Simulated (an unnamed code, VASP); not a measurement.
Mg: VASP beside the unnamed code

INCAR

```
PREC = Accurate
ENCUT = 600
EDIFF = 1E-7
ISMEAR = 0
SIGMA = 0.1
LREAL = F
LASPH = T
NELM = 60
ALGO = Normal
ISIF = 3
LWAVE = F
LCHARG = F
GGA = PS
IBRION = 2
NSW = 80
EDIFFG = -0.01
```

File KPOINTS:

```
Automatic mesh
0
Gamma
  12 12 4
```

The input POSCAR:

```
Mg
1.0
    3.3446218861      0.0000000000      0.0000000000
   -1.6723109431      2.8965275194      0.0000000000
    0.0000000000      0.0000000000     10.9524839560
Mg
4
Direct
    0.0000000000      0.0000000000      0.0000000000
    0.3333333333      0.6666666667      0.2500000000
    0.0000000000      0.0000000000      0.5000000000
    0.6666666667      0.3333333333      0.7500000000
```

Input for the unnamed code:

```yaml
crystal:
  lattice:
    - [3.3446218861, 0.0, 0.0]
    - [-1.6723109431, 2.8965275194, 0.0]
    - [0.0, 0.0, 10.952483956]
  atoms:
    - { symbol: Mg, position: [0.0, 0.0, 0.0] }
    - { symbol: Mg, position: [0.3333333333, 0.6666666667, 0.25] }
    - { symbol: Mg, position: [0.0, 0.0, 0.5] }
    - { symbol: Mg, position: [0.6666666667, 0.3333333333, 0.75] }
basis:
  ecutwfc: 420
kpoints:
  mp_grid: { grid: [12, 12, 4] }
hamiltonian:
  xc: pbesol
scf:
  occupations: { method: gaussian, width: 0.1 }
output:
  forces: true
  stress: true
  eigenvalues: true
relax:
  adjacent_minimum: "off"
  f_tol: 0.01
  max_steps: 60
  cell: { stress_tol: 0.1 }
```

Alike in both runs: task relaxation of cell and atoms; functional PBEsol; k mesh 12 × 12 × 4; occupations gaussian, width 0.1 eV; no spin polarisation.

```csv
,VASP,unnamed code
version,VASP 6.6.1,unnamed code
potentials or method,"VASP PAW PBE potentials, release 64 (Mg), cutoff 600 eV","scalar-relativistic, plane waves, PAW"
valence electrons in the cell,8,40
```

VASP gave:

| Item | Value |
| --- | --- |
| gap on the k mesh at the Fermi level, each at its own relaxed structure (eV) | none |
| relaxed volume (Å³/atom) | 22.51 |
| relaxed cell length with the largest relative difference (Å) | 3.189 |

Q: What did the unnamed code give for the same quantities?

A: gap on the k mesh at the Fermi level, each at its own relaxed structure (eV): none; relaxed volume (Å³/atom): 22.56; relaxed cell length with the largest relative difference (Å): 3.193.

VASP's potentials were made for PBE, not for PBEsol. A gap of «none» marks a metal or a gap that the smearing closes. VASP's potentials hold 8 valence electrons a cell and the unnamed code's 40, so a difference there can come from the potentials and not from the codes.

Noted on VASP's run: the volume moved by over 15 %.

Cost of the runs:

- unnamed code: 32 s of wall time on 1 thread of an Arm Neoverse V1, started by `dft run input.yaml --threads 1 --pin off --max-ram 2560MiB --backend cpu --events-out ev --progress --plain --runs-dir out`.

Each time is that of a single run on a shared host, so it is rough. The unnamed code's time covers its whole relaxation, of 6 steps. The unnamed code was a development build. These times show the scale of the cost.
